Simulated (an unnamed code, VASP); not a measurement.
InPd: VASP beside the unnamed code

```xyz
2
Lattice="3.2499 0.0000 0.0000 0.0000 3.2499 0.0000 0.0000 0.0000 3.2499" Properties=species:S:1:pos:R:3 pbc="T T T"
In    0.0000    0.0000    0.0000
Pd    1.6250    1.6250    1.6250
```

Alike in both runs: task single point; functional PBE0; k mesh 6 × 6 × 6; occupations fermi-dirac, width 0.05 eV; no spin polarisation.

|  | VASP | unnamed code |
| --- | --- | --- |
| version | VASP 6.6.1 | unnamed code |
| potentials or method | VASP PAW PBE potentials, release 64 (In_d, Pd) | unnamed-code PAW |
| plane-wave cutoff (eV) | 520 | 420 |
| valence electrons in the cell | 23 | 31 |

VASP gave:

```
gap on the k mesh at the Fermi level (eV) : none
pressure (GPa)                            : 2.9
```

Estimate the unnamed code's values.

gap on the k mesh at the Fermi level (eV): none; pressure (GPa): 2.6.

A gap of «none» marks a metal or a gap that the smearing closes. The functional is the same, so the differences come from potentials, cutoffs and numerics. VASP's potentials hold 23 valence electrons a cell and the unnamed code's 31, so a difference there can come from the potentials and not from the codes.

Time and hardware:

- unnamed code: 34 s of wall time on 1 NVIDIA H100 GPU, with 2 threads of an AMD EPYC 7R13 (Zen 3).

Each time is that of a single run on a host shared with other jobs, which can slow it. A time includes anything else that the run computed. The unnamed code was a development build.
